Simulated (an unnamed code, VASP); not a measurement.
**Two plane-wave programs on ZrTiAl2O7**

```xyz
22
Lattice="-4.8787 4.7223 -0.1519 -4.7294 -0.0025 4.7284 0.2301 4.8005 4.9559" Properties=species:S:1:pos:R:3 pbc="T T T"
O    -7.9969    5.8559    5.9888
O    -5.9832    3.3502    5.8410
O    -5.8267    5.8577    3.8210
O    -3.7159    3.6039    3.3797
O    -5.8286    5.9816    8.9080
O    -2.9078    5.9814    5.9861
O    -6.6128    3.3762    3.0274
O    -3.5336    0.7220    3.5572
O    -4.0626    3.3768    0.4785
O    -5.4151    6.1893    6.4006
O    -5.6962    4.9483    1.3936
O    -3.4013    3.6465    6.1057
O    -3.4359    6.2284    3.6502
O    -0.9835    3.6483    3.6901
Al    0.1025    4.7373    4.7698
Al   -7.1962    2.5655    4.6231
Al   -2.3199    4.7356    7.1897
Al   -4.9870    3.1699    2.1040
Ti   -6.7172    5.1960    7.4640
Ti   -4.3491    5.1968    5.0943
Zr   -4.9203    6.8105    2.1684
Zr   -2.5492    2.2494    4.5416
```

Alike in both runs: functional PBE; k mesh 3 × 3 × 3; occupations gaussian, width 0.1 eV; no spin polarisation.

The unnamed code relaxed the structure, and its values are those at the end. VASP's run is a single point on that final structure, the one shown.

```csv
,VASP,unnamed code
version,VASP 6.6.1,unnamed code
potentials or method,"VASP PAW PBE potentials, release 64 (O, Al, Ti_sv, Zr_sv)","scalar-relativistic, plane waves, PAW"
plane-wave cutoff (eV),600,420
valence electrons in the cell,144,144
```

The unnamed code gave:

- gap on the k mesh at the Fermi level (eV): 2.44
- least direct gap on the mesh (eV): 2.47
- pressure (GPa): 0.0
- rms of the force components (eV/Å): 0.010

Question: Estimate VASP's values.

Answer: gap on the k mesh at the Fermi level (eV): 2.42; least direct gap on the mesh (eV): 2.45; pressure (GPa): 0.0; rms of the force components (eV/Å): 0.031.

With one functional, cell and mesh, what is left measures potentials, basis and numerics.

How long it took:

- unnamed code: 6.1 s of wall time on 4 threads of an AMD EPYC 9R45 (Zen 5), started by `dft run input.yaml --threads 4 --pin off --max-ram 9216MiB --backend cpu --events-out ev --progress --plain --runs-dir out`.

Each run was timed once on a host shared with other jobs, which can slow it. The unnamed code's time covers its whole relaxation, of 2 steps. The unnamed code was a development build. These times show the scale of the cost.
